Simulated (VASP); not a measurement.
# WC (P-6m2) in VASP: further runs, part 2 of 2

VASP 6.6.1.

### Step 3. Single point, LDA

This run uses another cell than the first one, of 10.13 Å³/atom.

File INCAR:

```
PREC     = Accurate       # precision mode
ENCUT    = 600            # plane-wave cutoff, eV
EDIFF    = 1E-6           # SCF threshold, eV
ISMEAR   = 1              # smearing method
SIGMA    = 0.05           # smearing width, eV
LREAL    = False          # projectors in reciprocal space
LASPH    = True           # aspherical terms in the spheres
NELM     = 120            # most SCF steps
ALGO     = Normal         # electronic algorithm
ISIF     = 2              # what is computed and relaxed
LWAVE    = False          # write WAVECAR
LCHARG   = False          # write CHGCAR
NBANDS   = 16             # bands
GGA_COMPAT= False
```

File KPOINTS:

```
Automatic mesh
0
Gamma
  11 11 10
```

File POSCAR:

```
WC
1.0
    2.8844180203      0.0000000000      0.0000000000
   -1.4422090101      2.4979792807      0.0000000000
    0.0000000000      0.0000000000      2.8119466951
W C
1 1
Direct
    0.0000000000      0.0000000000      0.0000000000
    0.6666666667      0.3333333333      0.5000000000
```

Potentials or basis: VASP PAW LDA potentials, release 64 (W_sv, C).

On the command line:

```
> cat potpaw_LDA.64/W_sv/POTCAR potpaw_LDA.64/C/POTCAR > POTCAR
> mpirun -np 1 vasp_std > vasp.out
```

OUTCAR:

```text
PREC = Accurate
   ENCUT = 600
   EDIFF = 1E-6
   ISMEAR = 1
   LREAL = False
   LASPH = True
   NELM = 120
   ISIF = 2

 ion  position               nearest neighbor table
   1  0.000  0.000  0.000-   2 2.18   2 2.18   2 2.18   2 2.18   2 2.18   2 2.18
   2  0.667  0.333  0.500-   1 2.18   1 2.18   1 2.18   1 2.18   1 2.18   1 2.18

  LATTYP: Found a hexagonal cell.
 ALAT       =     2.8844180203
 C/A-ratio  =     0.9748748882

  Lattice vectors:

 A1 = (   2.8844180203,   0.0000000000,   0.0000000000)
 A2 = (  -1.4422090101,   2.4979792807,   0.0000000000)
 A3 = (   0.0000000000,   0.0000000000,   2.8119466951)

Analysis of symmetry for initial positions (statically):
=====================================================================
 Subroutine PRICEL returns:
 Original cell was already a primitive cell.

 Routine SETGRP: Setting up the symmetry group for a
 hexagonal supercell.

 Subroutine GETGRP returns: Found 12 space group operations
 (whereof 12 operations were pure point group operations)
 out of a pool of 24 trial point group operations.

The static configuration has the point symmetry D_3h.
[... 161 lines left out ...]

 E-fermi :  11.4191     XC(G=0): -14.1105

 val. band max:       11.4143096175   @ k =   0.4545   0.0909   0.5000
 cond. band min:      11.4473758132   @ k =   0.0000   0.0000   0.3000
 fundamental gap:      0.0330661956
 Fermi energy:        11.4190577038

 k-point     1 :       0.0000    0.0000    0.0000
  band No.  band energies     occupation
      1     -62.1641      2.00000
      2     -26.4042      2.00000
      3     -26.2938      2.00000
      4     -26.2938      2.00000
      5      -3.1242      2.00000
      6       6.8729      2.00000
[... 433 lines left out ...]
      3     -26.4254      2.00000
      4     -26.4026      2.00000
      5      -1.5120      2.00000
      6       5.9710      2.00000
[... 8 lines left out ...]
     15      25.0522      0.00000
     16      29.4560      0.00000

 [... further k-points ...]

------------------------ aborting loop because EDIFF is reached ----------------------------------------

  FORCE on cell =-STRESS in cart. coord.  units (eV):
  Direction    XX          YY          ZZ          XY          YZ          ZX
  --------------------------------------------------------------------------------------
  -------------------------------------------------------------------------------------
  Total        0.3141965      0.3141965      0.3813174      0.0000000     -0.0000000      0.0000000
  in kB       24.8460732     24.8460732     30.1538748      0.0000000     -0.0000000      0.0000000
  external PRESSURE =      26.6153404 kB  Pullay stress =       0.0000000 kB

 VOLUME and BASIS-vectors are now :
 -----------------------------------------------------------------------------
  energy-cutoff  :      600.00
  volume of cell :       20.26
      direct lattice vectors                 reciprocal lattice vectors
     2.884418020  0.000000000  0.000000000     0.346690387  0.200161788  0.000000000
    -1.442209010  2.497979281  0.000000000     0.000000000  0.400323577  0.000000000
     0.000000000  0.000000000  2.811946695     0.000000000  0.000000000  0.355625518

 POSITION                                       TOTAL-FORCE (eV/Angst)
 -----------------------------------------------------------------------------------
      0.00000      0.00000      0.00000        -0.000000     -0.000000      0.000000
      1.44221      0.83266      1.40597         0.000000      0.000000      0.000000
 -----------------------------------------------------------------------------------
    total drift:                                0.000000     -0.000000      0.000000

  FREE ENERGIE OF THE ION-ELECTRON SYSTEM (eV)
  ---------------------------------------------------
  free  energy   TOTEN  =       -24.7003479152 eV

  energy  without entropy=      -24.7004294544  energy(sigma->0) =      -24.70037509
```

OSZICAR:

```text
N       E                     dE             d eps       ncg     rms          rms(c)
DAV:   1     0.116056508083E+03    0.11606E+03   -0.10181E+04  3072   0.138E+03
DAV:   2    -0.243871493001E+02   -0.14044E+03   -0.13551E+03  3616   0.359E+02
DAV:   3    -0.277845349528E+02   -0.33974E+01   -0.33839E+01  3464   0.523E+01
DAV:   4    -0.278032924736E+02   -0.18758E-01   -0.18757E-01  3904   0.439E+00
DAV:   5    -0.278034302440E+02   -0.13777E-03   -0.13777E-03  3416   0.360E-01    0.342E+01
DAV:   6    -0.248118024258E+02    0.29916E+01   -0.56990E+00  3704   0.257E+01    0.922E+00
DAV:   7    -0.247366618241E+02    0.75141E-01   -0.43246E-01  3208   0.525E+00    0.663E+00
DAV:   8    -0.247017721533E+02    0.34890E-01   -0.66825E-02  3528   0.198E+00    0.106E+00
DAV:   9    -0.247005040735E+02    0.12681E-02   -0.35030E-03  3392   0.411E-01    0.105E-01
DAV:  10    -0.247003509782E+02    0.15310E-03   -0.30206E-04  3704   0.205E-01    0.578E-02
DAV:  11    -0.247003491397E+02    0.18385E-05   -0.24307E-05  3432   0.406E-02    0.112E-02
DAV:  12    -0.247003479037E+02    0.12360E-05   -0.37124E-06  3400   0.150E-02    0.191E-03
DAV:  13    -0.247003479152E+02   -0.11483E-07   -0.14120E-07  1720   0.286E-03
   1 F= -.24700348E+02 E0= -.24700375E+02  d E =0.815392E-04
```

stdout:

```text
POSCAR found type information on POSCAR W C
 POSCAR found :  2 types and       2 ions
 scaLAPACK will be used
 LDA part: xc-table for (Slater(with rela. corr.)+CA(PZ))
 , standard interpolation
 POSCAR, INCAR and KPOINTS ok, starting setup
 FFT: planning ... GRIDC
 FFT: planning ... GRID_SOFT
 FFT: planning ... GRID
 WAVECAR not read
 entering main loop
```

It took 22 s on 1 thread of Intel Xeon 8481C, shared host; peak memory 0.16 GiB.

What came out:

| Property | Result |
| --- | --- |
| Free energy | -24.7003 eV |
| Pressure | 2.7 GPa |
| Band gap on the k mesh | zero (bands 9 and 10 overlap by 1.28 eV) |

Stress tensor (GPa, compression positive):
```
2.48 0.00 0.00
0.00 2.48 0.00
0.00 0.00 3.02
```

Levels at points of the mesh, in eV from the Fermi level:
| k point | band 5 | band 6 | band 7 | band 8 | band 9 | band 10 | band 11 | band 12 | band 13 | band 14 |
| --- | --- | --- | --- | --- | --- | --- | --- | --- | --- | --- |
| (0.00, 0.00, 0.00) | -14.54 | -4.55 | -3.53 | -3.53 | 0.05 | 3.21 | 3.21 | 5.66 | 5.66 | 6.58 |
| (0.00, 0.00, 0.50) | -10.30 | -8.83 | -2.18 | -2.18 | -0.73 | -0.73 | 3.68 | 4.47 | 4.47 | 10.05 |

Caveat: spin-orbit coupling is left out, which moves the levels of the heavy elements.

The gap in the log of VASP goes by the Fermi energy; the results here count the filled bands.